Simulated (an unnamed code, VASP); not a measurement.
**Al4Cu in VASP and in the unnamed code**

```
Al Cu
1.0
     0.00000    3.70568    3.70568
     3.70568    0.00000    3.70568
     3.70568    3.70568    0.00000
Al Cu
4 1
Cartesian
  4.6345 2.7769 4.6345
  2.7769 2.7769 2.7769
  2.7769 4.6345 4.6345
  4.6345 4.6345 2.7769
  5.5585 5.5585 5.5585
```

Alike in both runs: functional PBE; k mesh 10 × 10 × 10; occupations gaussian, width 0.1 eV; no spin polarisation.

The unnamed code relaxed the structure, and its values are those at the end. VASP's run is a single point on that final structure, the one shown.

```csv
,VASP,unnamed code
version,VASP 6.6.1,unnamed code
potentials or method,"VASP PAW PBE potentials, release 64 (Al, Cu)","scalar-relativistic, plane waves, PAW"
plane-wave cutoff (eV),520,420
valence electrons in the cell,23,31
```

```tsv
	VASP	unnamed code	unnamed code less VASP
gap on the k mesh at the Fermi level (eV)	none	none	-
pressure (GPa)	0.0	0.0	-0.02
```

A gap of «none» marks a metal or a gap that the smearing closes. With one functional, cell and mesh, what is left measures potentials, basis and numerics. VASP's potentials hold 23 valence electrons a cell and the unnamed code's 31, so a difference there can come from the potentials and not from the codes.

Run times:

- unnamed code: 33 s of wall time on 1 thread of an Arm Neoverse V2, started by `dft run input.yaml --threads 1 --pin off --max-ram 2560MiB --backend cpu --events-out ev --progress --plain --runs-dir out`.

Each run was timed once on a shared host, so it is rough. The unnamed code's time covers its whole relaxation, of 3 steps. The unnamed code was a development build.
